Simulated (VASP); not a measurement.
Set up this calculation in VASP 6.6.1, as the native input.

| Item | Value |
| --- | --- |
| Task | single point |
| Functional | PBE |
| Potentials or basis | VASP PAW PBE potentials, release 64 (Mo_sv) |
| Cutoff | 500 eV |
| k mesh | 17 × 17 × 17 |
| Occupations | fermi-dirac, width 0.5 eV |
| Spin | no spin polarisation |
| Dipole correction | no |
| Further INCAR settings | ALGO = Normal; EDIFF = 1e-06; NBANDS = 13 |

The structure of Mo lies in POSCAR:

```
Mo
1.0
   -1.5891404418      1.5891404418      1.5891404418
    1.5891404418     -1.5891404418      1.5891404418
    1.5891404418      1.5891404418     -1.5891404418
Mo
1
Direct
    0.0000000000      0.0000000000      0.0000000000
```

One way to write it, as run:

INCAR

```
  PREC = Accurate
  ENCUT = 500
  EDIFF = 1E-6
  ISMEAR = -1
  SIGMA = 0.5
  LREAL = F
  LASPH = T
  NELM = 120
  ALGO = Normal
  ISIF = 2
  LWAVE = F
  LCHARG = F
  GGA = PE
  NBANDS = 13
  GGA_COMPAT = F
```

KPOINTS

```
regular mesh
0
Gamma
  17 17 17
```

Potentials or basis: VASP PAW PBE potentials, release 64 (Mo_sv).

Launch:

```bash
$ cat potpaw_PBE.64/Mo_sv/POTCAR > POTCAR
$ mpirun -np 1 vasp_std > vasp.out
```

Results of the run:

| Quantity | Value |
| --- | --- |
| Pressure | 0.5 GPa |
| Band gap on the k mesh | zero (bands 7 and 8 overlap by 4.94 eV) |

Caveat: so wide a smearing shifts energies and pressures.

Run time: 9.2 s on 1 thread of Intel(R) Xeon(R) 6975P-C (Granite Rapids), with other jobs on the host, peak memory 0.14 GiB.
